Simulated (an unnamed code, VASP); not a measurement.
# Two plane-wave programs on TiO2

```
CELL_PARAMETERS angstrom
2.93899 0.00000 0.00000
0.00000 4.59125 0.00000
0.00000 0.00000 28.27386
ATOMIC_POSITIONS crystal
O 0.50000 0.19556 0.26526
O 0.50000 0.80444 0.32878
O 0.00000 0.30444 0.34646
O 0.00000 0.69556 0.40997
O 0.50000 0.19556 0.42765
O 0.50000 0.80444 0.49116
O 0.00000 0.30444 0.50884
O 0.00000 0.69556 0.57235
O 0.50000 0.19556 0.59003
O 0.50000 0.80444 0.65354
O 0.00000 0.30444 0.67122
O 0.00000 0.69556 0.73474
Ti 0.00000 0.00000 0.29702
Ti 0.50000 0.50000 0.37821
Ti 0.00000 0.00000 0.45940
Ti 0.50000 0.50000 0.54060
Ti 0.00000 0.00000 0.62179
Ti 0.50000 0.50000 0.70298
```

Alike in both runs: task single point; functional PBEsol; k mesh 9 × 6 × 1; occupations gaussian, width 0.05 eV; no spin polarisation.

```csv
,VASP,unnamed code
version,VASP 6.6.1,unnamed code
potentials or method,"VASP PAW PBE potentials, release 64 (O, Ti_sv)","scalar-relativistic, plane waves, PAW"
plane-wave cutoff (eV),520,420
valence electrons in the cell,144,144
```

```tsv
	VASP	unnamed code	unnamed code less VASP
gap on the k mesh at the Fermi level (eV)	2.06	2.08	+0.027
least direct gap on the mesh (eV)	2.06	2.08	+0.027
rms of the force components (eV/Å)	0.909	0.919	+0.0094
```

VASP's potentials were made for PBE, not for PBEsol. The unnamed code's warnings: xc potential rough in thin density.

Run times:

|  | VASP | unnamed code |
| --- | --- | --- |
| wall time | not given | 51 s |
| run on | 1 core | 2 threads |
| processor | virtual AMD Turin | Arm Neoverse V2 |
| launch command | `mpirun -np 1 vasp_std > vasp.out` | `dft run input.yaml --threads 2 --pin off --max-ram 5120MiB --backend cpu --events-out ev --progress --plain --runs-dir out` |

Each time is that of a single run on a shared host, so it is rough. A time includes anything else that the run computed. The unnamed code was a development build. These times show the scale of the cost.
